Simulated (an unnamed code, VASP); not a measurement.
## Two plane-wave programs on BN

INCAR

```
PREC = Accurate
ENCUT = 520
EDIFF = 1E-7
ISMEAR = 0
SIGMA = 0.02
LREAL = False
LASPH = True
NELM = 120
ALGO = Normal
ISIF = 2
LWAVE = False
LCHARG = False
IBRION = 2
NSW = 60
EDIFFG = -0.002
GGA_COMPAT = False
NELMIN = 4
```

KPOINTS

```
regular mesh
0
Gamma
  9 9 9
```

The input POSCAR:

```
BN
1.0
    0.0214330961      1.7844890017      1.7844890017
    1.7844890017      0.0214330961      1.7844890017
    1.7844890017      1.7844890017      0.0214330961
B N
1 1
Direct
   -0.0001111721     -0.0001111721     -0.0001111721
    0.2501111721      0.2501111721      0.2501111721
```

Input for the unnamed code:

```yaml
crystal:
  lattice:
    - [0.0214330961, 1.7844890017, 1.7844890017]
    - [1.7844890017, 0.0214330961, 1.7844890017]
    - [1.7844890017, 1.7844890017, 0.0214330961]
  atoms:
    - { symbol: B, position: [-0.0001111721, -0.0001111721, -0.0001111721] }
    - { symbol: "N", position: [0.2501111721, 0.2501111721, 0.2501111721] }
basis:
  ecutwfc: 420
kpoints:
  mp_grid: { grid: [9, 9, 9] }
hamiltonian:
  xc: lda
  pseudopotentials: { kind: paw, paw: { folder: soft_1 } }
scf:
  occupations: { method: gaussian, width: 0.02 }
output:
  forces: true
  stress: true
  eigenvalues: true
relax:
  adjacent_minimum: "off"
  f_tol: 0.002
  max_steps: 40
```

Change from the starting cell: strained cell.

Alike in both runs: task relaxation of the atoms; functional LDA; k mesh 9 × 9 × 9; occupations gaussian, width 0.02 eV; no spin polarisation.

|  | VASP | unnamed code |
| --- | --- | --- |
| version | VASP 6.6.1 | unnamed code |
| potentials or method | VASP PAW LDA potentials, release 64 (B, N), cutoff 520 eV | scalar-relativistic, plane waves, PAW |
| valence electrons in the cell | 8 | 8 |

The unnamed code gave:

- gap on the k mesh at the Fermi level, each at its own relaxed structure (eV): 4.53

Question: Estimate VASP's values.

Answer: gap on the k mesh at the Fermi level, each at its own relaxed structure (eV): 4.52.

LDA's correlation is that of Perdew and Zunger in VASP and of Perdew and Wang (1992) in the unnamed code. The unnamed code's warnings: stress scf threshold loose.

Cost of the runs:

- unnamed code: 0.9 s of wall time on 4 threads of an Intel Xeon 6975P-C (Granite Rapids), started by `dft run input.yaml --threads 4 --pin off --max-ram 10240MiB --backend cpu --events-out ev --progress --plain --runs-dir out`.

Each time is that of a single run on a shared host, so it is rough. The unnamed code's time covers its whole relaxation, of 4 steps. The unnamed code was a development build.
